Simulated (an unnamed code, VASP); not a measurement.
**Ni: VASP beside the unnamed code**

```
CELL_PARAMETERS angstrom
2.41739 0.00000 0.00000
-1.20869 2.09352 0.00000
0.00000 0.00000 3.97277
ATOMIC_POSITIONS crystal
Ni 0.33333 0.66667 0.25000
Ni 0.66667 0.33333 0.75000
```

Alike in both runs: functional LDA; k mesh 14 × 14 × 8; occupations fermi-dirac, width 0.05 eV; collinear spin.

The unnamed code relaxed the structure, and its values are those at the end. VASP's run is a single point on that final structure, the one shown.

|  | VASP | unnamed code |
| --- | --- | --- |
| version | VASP 6.6.1 | unnamed code |
| potentials or method | VASP PAW LDA potentials, release 64 (Ni) | plane waves (420 eV) with PAW, scalar-relativistic |
| plane-wave cutoff (eV) | 520 | 420 |
| valence electrons in the cell | 20 | 36 |

The unnamed code gave:

```
pressure (GPa)                                                : 0.0
net moment per atom (μB)                                      : 0.56
size of the moment on the site where the two differ most (μB) : 0.58
```

Question: Which values does VASP return?

Answer: Pressure (GPa): -0.2; net moment per atom (μB): 0.54; size of the moment on the site where the two differ most (μB): 0.54.

The unnamed code warns that its potentials were made for another functional, while VASP's fit it. LDA's correlation is that of Perdew and Zunger in VASP and of Perdew and Wang (1992) in the unnamed code. Site moments also hang on the region over which each program counts them. VASP's potentials hold 20 valence electrons a cell and the unnamed code's 36, so a difference there can come from the potentials and not from the codes.

Cost of the runs:

|  | VASP | unnamed code |
| --- | --- | --- |
| wall time | not given | 19 s |
| run on | 1 core | 2 threads |
| processor | AMD EPYC 9R45 (Zen 5) | Intel Xeon 6975P-C (Granite Rapids) |
| launch command | `mpirun -np 1 vasp_std > vasp.out` | `dft run input.yaml --threads 2 --pin off --max-ram 5120MiB --backend cpu --events-out ev --progress --plain --runs-dir out` |

Each run was timed once on a host shared with other jobs, which can slow it. The unnamed code's time covers its whole relaxation, of 6 steps. The unnamed code was a development build.
